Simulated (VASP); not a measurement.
# SnGe15 (F-43m) in VASP: settings compared, part 2 of 2

VASP 6.6.1.

**3. Band structure, PBEsol, spin-orbit coupling, no magnetisation**

INCAR

```
PREC = Accurate
ENCUT = 520
EDIFF = 1E-6
ISMEAR = 0
SIGMA = 0.03
LREAL = False
LASPH = True
NELM = 80
ALGO = Normal
ISIF = 2
LWAVE = False
LCHARG = False
LNONCOLLINEAR = True
MAGMOM = 0 0 0 0 0 0 0 0 0 0 0 0 0 0 0 0 0 0 0 0 0 0 0 0 0 0 0 0 0 0 0 0 0 0 0 0 0 0 0 0 0 0 0 0 0 0 0 0
LORBIT = 11
LSORBIT = True
GGA_COMPAT = False
GGA = PS
NBANDS = 252
KPAR = 4
```

KPOINTS

```
Automatic mesh
0
Gamma
  4 4 4
```

POSCAR

```
SnGe15                                  
1.0
   -0.0000000000      5.7334504475     -5.7334504475
    5.7334504475      5.7334504475     -0.0000000000
    5.7334504475      0.0000000000     -5.7334504475
  Sn              Ge            
     1    15
Direct
     0.5000000000000000    0.0000000000000000    0.5000000000000000
     0.4997644830673516    0.5002355169326484    0.4997644830673516
     0.0002355169326484    0.9997644830673516    0.4997644830673516
     0.0002355169326484    0.5002355169326484    0.4997644830673516
     0.4997644830673516    0.9997644830673516    0.0002355169326484
     0.4997644830673516    0.5002355169326484    0.0002355169326484
     0.0002355169326484    0.9997644830673516    0.0002355169326484
     1.0000000000000000    0.5000000000000000    0.0000000000000000
     0.3705408538132599    0.3883774385602204    0.3705408538132599
     0.3705408538132599    0.8705408538132599    0.3705408538132599
     0.8751720707770639    0.3751720707770639    0.3744837876688153
     0.8883774385602204    0.8705408538132599    0.3705408538132599
     0.3744837876688153    0.3751720707770639    0.8751720707770639
     0.3705408538132599    0.8705408538132599    0.8883774385602204
     0.8751720707770639    0.3751720707770639    0.8751720707770639
     0.8751720707770639    0.8744837876688153    0.8751720707770639
```

KPOINTS_OPT

```
explicit points
6
Reciprocal
 0.0000000000  0.0000000000  0.0000000000 1
 0.3750000000  0.3750000000  0.7500000000 1
 0.5000000000  0.5000000000  0.5000000000 1
 0.6250000000  0.2500000000  0.6250000000 1
 0.5000000000  0.2500000000  0.7500000000 1
 0.5000000000  0.0000000000  0.5000000000 1
```

Potentials or basis: VASP PAW PBE potentials, release 64 (Sn_d, Ge_d).

Command:

```bash
$ cat potpaw_PBE.64/Sn_d/POTCAR potpaw_PBE.64/Ge_d/POTCAR > POTCAR
$ mpirun -np 4 vasp_ncl > vasp.out
```

OUTCAR:

```text
PREC = Accurate
   ENCUT = 520
   EDIFF = 1E-6
   ISMEAR = 0
   LREAL = False
   LASPH = True
   NELM = 80
   ISIF = 2
   LNONCOLLINEAR = True
   LORBIT = 11
   LSORBIT = True
   GGA = PS

 ion  position               nearest neighbor table
   1  0.500  0.000  0.500-   9 2.57  10 2.57  12 2.57  14 2.57
   2  0.500  0.500  0.500-   9 2.45  10 2.45  11 2.49  13 2.49
   3  0.000  1.000  0.500-  12 2.45  10 2.45  11 2.49  16 2.49
   4  0.000  0.500  0.500-   9 2.45  12 2.45  11 2.49  15 2.49
   5  0.500  1.000  0.000-  14 2.45  10 2.45  13 2.49  16 2.49
   6  0.500  0.500  0.000-   9 2.45  14 2.45  13 2.49  15 2.49
[... 8 lines left out ...]
  15  0.875  0.375  0.875-   8 2.48   6 2.49   4 2.49   7 2.49
  16  0.875  0.874  0.875-   8 2.48   5 2.49   3 2.49   7 2.49

  LATTYP: Found a face centered cubic cell.
 ALAT       =    11.4669008950

  Lattice vectors:

 A1 = (   0.0000000000,   5.7334504475,  -5.7334504475)
 A2 = (   5.7334504475,   5.7334504475,   0.0000000000)
 A3 = (   5.7334504475,   0.0000000000,  -5.7334504475)

Analysis of symmetry for initial positions (statically):
=====================================================================
 Subroutine PRICEL returns:
 Original cell was already a primitive cell.

 Routine SETGRP: Setting up the symmetry group for a
 face centered cubic supercell.

 Subroutine GETGRP returns: Found 24 space group operations
 (whereof  4 operations were pure point group operations)
 out of a pool of 48 trial point group operations.

The static configuration has the point symmetry C_2v.
 The point group associated with its full space group is T_d .

Analysis of symmetry for dynamics (positions and initial velocities):
=====================================================================
 Subroutine PRICEL returns:
 Original cell was already a primitive cell.

 Routine SETGRP: Setting up the symmetry group for a
 face centered cubic supercell.

 Subroutine GETGRP returns: Found 24 space group operations
 (whereof  4 operations were pure point group operations)
 out of a pool of 48 trial point group operations.

The dynamic configuration has the point symmetry C_2v.
 The point group associated with its full space group is T_d .

Analysis of structural, dynamic, and magnetic symmetry:
=====================================================================
 Subroutine PRICEL returns:
 Original cell was already a primitive cell.

 Routine SETGRP: Setting up the symmetry group for a
 face centered cubic supercell.

 Subroutine GETGRP returns: Found 24 space group operations
 (whereof  4 operations were pure point group operations)
 out of a pool of 48 trial point group operations.

The overall configuration has the point symmetry C_2v.
 The point group associated with its full space group is T_d .

 Subroutine INISYM returns: Found 24 space group operations
 (whereof  4 operations are pure point group operations),
 and found     1 'primitive' translations

----------------------------------------------------------------------------------------

                                     Primitive cell

  volume of cell :     376.9452

  direct lattice vectors                    reciprocal lattice vectors
[... 2556 lines left out ...]
  -------------------------------------------------------------------------------------
  Total       -0.1371191     -0.1371191     -0.1371191      0.0000000      0.0000000      0.0000000
  in kB       -0.5828147     -0.5828147     -0.5828147      0.0000000      0.0000000      0.0000000
  external PRESSURE =      -0.5828147 kB  Pullay stress =       0.0000000 kB

 VOLUME and BASIS-vectors are now :
 -----------------------------------------------------------------------------
  energy-cutoff  :      520.00
  volume of cell :      376.95
      direct lattice vectors                 reciprocal lattice vectors
     0.000000000  5.733450448 -5.733450448    -0.087207521  0.087207521 -0.087207521
     5.733450448  5.733450448  0.000000000     0.087207521  0.087207521  0.087207521
     5.733450448  0.000000000 -5.733450448     0.087207521 -0.087207521 -0.087207521

 POSITION                                       TOTAL-FORCE (eV/Angst)
 -----------------------------------------------------------------------------------
      2.86673      2.86673     -5.73345         0.000000     -0.000000      0.000000
      5.73345      5.73345     -5.73075        -0.000000     -0.000000     -0.001222
      8.59748      5.73345     -2.86673         0.001222     -0.000000      0.000000
      5.73345      2.86943     -2.86673        -0.000000     -0.001222      0.000000
      5.73345      8.59748     -2.86673        -0.000000      0.001222      0.000000
      2.86943      5.73345     -2.86673        -0.001222     -0.000000      0.000000
[... 8 lines left out ...]
      7.16879      7.16879    -10.03551         0.003184      0.003184     -0.003184
     10.03157     10.03157    -10.03551        -0.003184     -0.003184     -0.003184
 -----------------------------------------------------------------------------------
    total drift:                               -0.000001     -0.000001      0.000001

  FREE ENERGIE OF THE ION-ELECTRON SYSTEM (eV)
  ---------------------------------------------------
  free  energy   TOTEN  =       -78.0960590610 eV

  energy  without entropy=      -78.0953423466  energy(sigma->0) =      -78.09570070

 Spin-Orbit-Coupling matrix elements

 Ion:    1  E_soc:     -0.1121295
 l=   1
     0.0000000    -0.0123355    -0.0123355
    -0.0123355     0.0000000    -0.0123355
    -0.0123355    -0.0123355     0.0000000
 l=   2
     0.0000000    -0.0012985     0.0000000    -0.0012985    -0.0050543
    -0.0012985     0.0000000    -0.0037907    -0.0012985    -0.0012636
     0.0000000    -0.0037907     0.0000000    -0.0037907     0.0000000
    -0.0012985    -0.0012985    -0.0037907     0.0000000    -0.0012636
    -0.0050543    -0.0012636     0.0000000    -0.0012636     0.0000000
 l=   3
     0.0000000     0.0000000     0.0000000     0.0000000     0.0000000     0.0000000     0.0000000
     0.0000000     0.0000000     0.0000000     0.0000000     0.0000000     0.0000000     0.0000000
     0.0000000     0.0000000     0.0000000     0.0000000     0.0000000     0.0000000     0.0000000
     0.0000000     0.0000000     0.0000000     0.0000000     0.0000000     0.0000000     0.0000000
[... 289 lines left out ...]
 l=   2
     0.0000000    -0.0001895     0.0000000    -0.0001895    -0.0007608
    -0.0001895     0.0000000    -0.0005706    -0.0001895    -0.0001902
     0.0000000    -0.0005706     0.0000000    -0.0005706     0.0000000
    -0.0001895    -0.0001895    -0.0005706     0.0000000    -0.0001902
    -0.0007608    -0.0001902     0.0000000    -0.0001902     0.0000000
 l=   3
     0.0000000     0.0000000     0.0000000     0.0000000     0.0000000     0.0000000     0.0000000
     0.0000000     0.0000000     0.0000000     0.0000000     0.0000000     0.0000000     0.0000000
     0.0000000     0.0000000     0.0000000     0.0000000     0.0000000     0.0000000     0.0000000
     0.0000000     0.0000000     0.0000000     0.0000000     0.0000000     0.0000000     0.0000000
     0.0000000     0.0000000     0.0000000     0.0000000     0.0000000     0.0000000     0.0000000
     0.0000000     0.0000000     0.0000000     0.0000000     0.0000000     0.0000000     0.0000000
     0.0000000     0.0000000     0.0000000     0.0000000     0.0000000     0.0000000     0.0000000

 total charge

# of ion       s       p       d       tot
------------------------------------------
    1        1.137   1.347  10.003  12.487
    2        1.131   1.230  10.022  12.383
    3        1.131   1.230  10.022  12.383
    4        1.131   1.230  10.022  12.383
    5        1.131   1.230  10.022  12.383
    6        1.131   1.230  10.022  12.383
[... 8 lines left out ...]
   15        1.133   1.215  10.018  12.366
   16        1.133   1.215  10.018  12.366
--------------------------------------------------
tot         18.111  19.884 160.302 198.297

 magnetization (x)

# of ion       s       p       d       tot
------------------------------------------
    1        0.000   0.000  -0.000  -0.000
    2       -0.000  -0.000  -0.000  -0.000
    3        0.000   0.000   0.000   0.000
    4       -0.000   0.000  -0.000   0.000
    5       -0.000   0.000  -0.000  -0.000
    6       -0.000  -0.000   0.000  -0.000
[... 8 lines left out ...]
   15       -0.000  -0.000  -0.000  -0.000
   16       -0.000  -0.000  -0.000  -0.000
--------------------------------------------------
tot         -0.000  -0.000  -0.000  -0.000

 magnetization (y)

# of ion       s       p       d       tot
------------------------------------------
    1        0.000   0.000   0.000   0.000
    2       -0.000   0.000  -0.000  -0.000
    3        0.000   0.000  -0.000   0.000
    4        0.000   0.000   0.000   0.000
    5        0.000  -0.000  -0.000  -0.000
    6        0.000   0.000   0.000   0.000
[... 8 lines left out ...]
   15        0.000   0.000  -0.000   0.000
   16        0.000   0.000   0.000   0.000
--------------------------------------------------
tot          0.000   0.000   0.000   0.000

 magnetization (z)

# of ion       s       p       d       tot
------------------------------------------
    1        0.000   0.000   0.000   0.000
    2        0.000   0.000  -0.000   0.000
    3       -0.000   0.000  -0.000  -0.000
    4        0.000  -0.000  -0.000  -0.000
    5        0.000   0.000   0.000   0.000
    6       -0.000   0.000  -0.000  -0.000
[... 8 lines left out ...]
   15       -0.000   0.000   0.000  -0.000
   16        0.000   0.000  -0.000   0.000
--------------------------------------------------
tot          0.000  -0.000  -0.000  -0.000
```

Run time: 47 min. Hardware: 4 MPI ranks of AMD EPYC 7R13 (Zen 3), shared host; peak memory 2.6 GiB.

What came out:

```yaml
Free_energy: -78.0961 eV
Pressure: -0.1 GPa
Largest_force: 0.008 eV/Å
Valence_electrons_inside_the_program's_atomic_spheres: Sn 12.49; Ge 12.38, 12.37, 12.42 (each value once)
```

Forces on the atoms (eV/Å):
```
Sn   0.000  0.000  0.000
Ge   0.000  0.000 -0.001
Ge   0.001  0.000  0.000
Ge   0.000 -0.001  0.000
Ge   0.000  0.001  0.000
Ge  -0.001  0.000  0.000
Ge   0.000  0.000  0.001
Ge   0.000  0.000  0.000
Ge   0.005  0.005  0.005
Ge  -0.005 -0.005  0.005
Ge  -0.003  0.003  0.003
Ge  -0.005  0.005 -0.005
Ge   0.003 -0.003  0.003
Ge   0.005 -0.005 -0.005
Ge   0.003  0.003 -0.003
Ge  -0.003 -0.003 -0.003
```

Caveat: the PAW data sets were made with another functional, which shifts forces and pressure a little.

**4. Band structure, r2SCAN**

INCAR

```
PREC = Accurate
ENCUT = 520
EDIFF = 1E-6
ISMEAR = 0
SIGMA = 0.03
LREAL = False
LASPH = True
NELM = 80
ALGO = Normal
ISIF = 2
LWAVE = False
LCHARG = False
METAGGA = R2SCAN
LMIXTAU = True
NBANDS = 126
KPAR = 4
```

KPOINTS

```
Automatic mesh
0
Gamma
  6 6 6
```

POSCAR is that of step 3.

KPOINTS_OPT is that of step 3.

Command:

```bash
$ cat potpaw_PBE.64/Sn_d/POTCAR potpaw_PBE.64/Ge_d/POTCAR > POTCAR
$ mpirun -np 4 vasp_std > vasp.out
```

Wall time 88 min (4 MPI ranks of AMD EPYC 7R13 (Zen 3), shared host); peak memory 1.3 GiB.

It converged, with:

| Property | Result |
| --- | --- |
| Free energy | -232.4793 eV |
| Pressure | 0.2 GPa |
| Largest force | 0.024 eV/Å |
| Band gap along the path | zero within the smearing |

Forces on the atoms (eV/Å):
```
Sn   0.000  0.000  0.000
Ge   0.000  0.000  0.024
Ge  -0.024  0.000  0.000
Ge   0.000  0.024  0.000
Ge   0.000 -0.024  0.000
Ge   0.024  0.000  0.000
Ge   0.000  0.000 -0.024
Ge   0.000  0.000  0.000
Ge  -0.006 -0.006 -0.006
Ge   0.006  0.006 -0.006
Ge   0.001 -0.001 -0.001
Ge   0.006 -0.006  0.006
Ge  -0.001  0.001 -0.001
Ge  -0.006  0.006  0.006
Ge  -0.001 -0.001  0.001
Ge   0.001  0.001  0.001
```

Levels at points of the mesh, in eV from the Fermi level:
| k point | band 108 | band 109 | band 110 | band 111 | band 112 | band 113 | band 114 | band 115 | band 116 | band 117 |
| --- | --- | --- | --- | --- | --- | --- | --- | --- | --- | --- |
| (0.00, 0.00, 0.00) | -1.33 | -1.33 | -0.11 | -0.01 | -0.01 | -0.01 | 0.19 | 0.19 | 0.19 | 0.57 |
| (0.50, 0.00, 0.00) | -2.39 | -1.06 | -1.06 | -0.80 | -0.80 | 0.59 | 0.85 | 1.44 | 1.48 | 1.48 |
| (0.50, 0.50, 0.00) | -2.07 | -1.78 | -1.63 | -1.42 | -1.42 | 1.12 | 1.16 | 1.95 | 1.95 | 2.19 |

Caveat: the PAW data sets were made with another functional, which shifts forces and pressure a little; spin-orbit coupling is left out, which moves the levels of the heavy elements.

**5. Band structure, TB-mBJ**

POSCAR is that of step 4.

INCAR.step1

```
PREC = Accurate
ENCUT = 520
EDIFF = 1E-5
ISMEAR = 0
SIGMA = 0.03
LREAL = False
LASPH = True
NELM = 80
ALGO = Normal
ISIF = 2
LWAVE = True
LCHARG = False
NBANDS = 126
KPAR = 4
GGA = PE
```

INCAR.step2

```
PREC = Accurate
ENCUT = 520
EDIFF = 1E-6
ISMEAR = 0
SIGMA = 0.03
LREAL = False
LASPH = True
NELM = 80
ALGO = Normal
ISIF = 2
LWAVE = False
LCHARG = False
METAGGA = MBJ
NBANDS = 126
KPAR = 4
ISTART = 1
```

KPOINTS is that of step 4.

KPOINTS_OPT is that of step 4.

Potentials or basis: VASP PAW PBE potentials, release 64 (Sn_d, Ge_d).

Command:

```bash
$ cat potpaw_PBE.64/Sn_d/POTCAR potpaw_PBE.64/Ge_d/POTCAR > POTCAR
$ cp INCAR.step1 INCAR
$ mpirun -np 4 vasp_std > vasp.out
$ cp INCAR.step2 INCAR
$ mpirun -np 4 vasp_std > vasp.out
```

OUTCAR:

```text
PREC = Accurate
   ENCUT = 520
   EDIFF = 1E-6
   ISMEAR = 0
   LREAL = False
   LASPH = True
   NELM = 80
   ISIF = 2
   METAGGA = MBJ
   ISTART = 1

 ion  position               nearest neighbor table
   1  0.500  0.000  0.500-   9 2.57  10 2.57  12 2.57  14 2.57
   2  0.500  0.500  0.500-   9 2.45  10 2.45  11 2.49  13 2.49
   3  0.000  1.000  0.500-  12 2.45  10 2.45  11 2.49  16 2.49
[... 2263 lines left out ...]
  -------------------------------------------------------------------------------------
  Total    -1660.1996249  -1660.1996249  -1660.1996249      0.0000000     -0.0000000     -0.0000000
  in kB    -7056.5546286  -7056.5546286  -7056.5546286      0.0000000     -0.0000000     -0.0000000
  external PRESSURE =   -7056.5546286 kB  Pullay stress =       0.0000000 kB

 VOLUME and BASIS-vectors are now :
 -----------------------------------------------------------------------------
  energy-cutoff  :      520.00
  volume of cell :      376.95
      direct lattice vectors                 reciprocal lattice vectors
     0.000000000  5.733450448 -5.733450448    -0.087207521  0.087207521 -0.087207521
     5.733450448  5.733450448  0.000000000     0.087207521  0.087207521  0.087207521
     5.733450448  0.000000000 -5.733450448     0.087207521 -0.087207521 -0.087207521

 POSITION                                       TOTAL-FORCE (eV/Angst)
 -----------------------------------------------------------------------------------
      2.86673      2.86673     -5.73345         0.000000      0.000000     -0.000000
      5.73345      5.73345     -5.73075         0.000000      0.000000      0.285484
      8.59748      5.73345     -2.86673        -0.285484      0.000000     -0.000000
      5.73345      2.86943     -2.86673         0.000000      0.285484     -0.000000
      5.73345      8.59748     -2.86673         0.000000     -0.285484     -0.000000
      2.86943      5.73345     -2.86673         0.285484      0.000000     -0.000000
[... 8 lines left out ...]
      7.16879      7.16879    -10.03551         0.024579      0.024579     -0.024579
     10.03157     10.03157    -10.03551        -0.024579     -0.024579     -0.024579
 -----------------------------------------------------------------------------------
    total drift:                                0.000080      0.000079     -0.000080

  FREE ENERGIE OF THE ION-ELECTRON SYSTEM (eV)
  ---------------------------------------------------
  free  energy   TOTEN  =      1941.2299185211 eV

  energy  without entropy=     1941.2299185212  energy(sigma->0) =     1941.22991852
```

OUTCAR.step1:

```text
PREC = Accurate
   ENCUT = 520
   EDIFF = 1E-5
   ISMEAR = 0
   LREAL = False
[... 2292 lines left out ...]
      5.73345      8.59748     -2.86673        -0.000000      0.011171      0.000000
      2.86943      5.73345     -2.86673        -0.011171      0.000000      0.000000
[... 8 lines left out ...]
      7.16879      7.16879    -10.03551        -0.001229     -0.001229      0.001229
     10.03157     10.03157    -10.03551         0.001229      0.001229      0.001229
 -----------------------------------------------------------------------------------
    total drift:                                0.000001      0.000000     -0.000001

  FREE ENERGIE OF THE ION-ELECTRON SYSTEM (eV)
  ---------------------------------------------------
  free  energy   TOTEN  =       -71.1636720758 eV

  energy  without entropy=      -71.1634187362  energy(sigma->0) =      -71.16354541
```

Wall time 26 min (4 MPI ranks of AMD EPYC 7R13 (Zen 3), shared host); peak memory 1 GiB.

What came out:

| Property | Result |
| --- | --- |
| Band gap on the k mesh | 0.23 eV |
| Band gap along the path | 0.23 eV |

Levels at points of the mesh, in eV from the valence-band top:
| k point | band 109 | band 110 | band 111 | band 112 | band 113 | band 114 | band 115 | band 116 |
| --- | --- | --- | --- | --- | --- | --- | --- | --- |
| (0.00, 0.00, 0.00) | -1.22 | 0.00 | 0.00 | 0.00 | 0.23 | 0.47 | 0.47 | 0.47 |
| (0.50, 0.00, 0.00) | -0.99 | -0.98 | -0.71 | -0.71 | 0.85 | 1.10 | 1.65 | 1.68 |
| (0.50, 0.50, 0.00) | -1.65 | -1.50 | -1.28 | -1.28 | 1.33 | 1.36 | 2.12 | 2.13 |

Caveat: spin-orbit coupling is left out, which moves the levels of the heavy elements.

**6. Summary**

| level | spin | k mesh | pressure (GPa) | largest force (eV/Å) |
| --- | --- | --- | --- | --- |
| PBEsol | off | 6 × 6 × 6 | 0.0 | - |
| PBEsol | SOC, no magnetisation | 4 × 4 × 4 | -0.1 | 0.01 |
| r2SCAN | off | 6 × 6 × 6 | 0.2 | 0.02 |
| TB-mBJ | off | 6 × 6 × 6 | - | - |

Alike in all rows: task band structure; potentials or basis VASP PAW PBE potentials, release 64 (Sn_d, Ge_d); cell as given; cutoff (eV) 520; smearing gaussian 0.03 eV.

Caveats: the PAW data sets were made with another functional, which shifts forces and pressure a little (at least some runs); spin-orbit coupling is left out, which moves the levels of the heavy elements (at least some runs).

Total energies depend on the potentials used, so only differences within one code and one set of settings carry meaning.
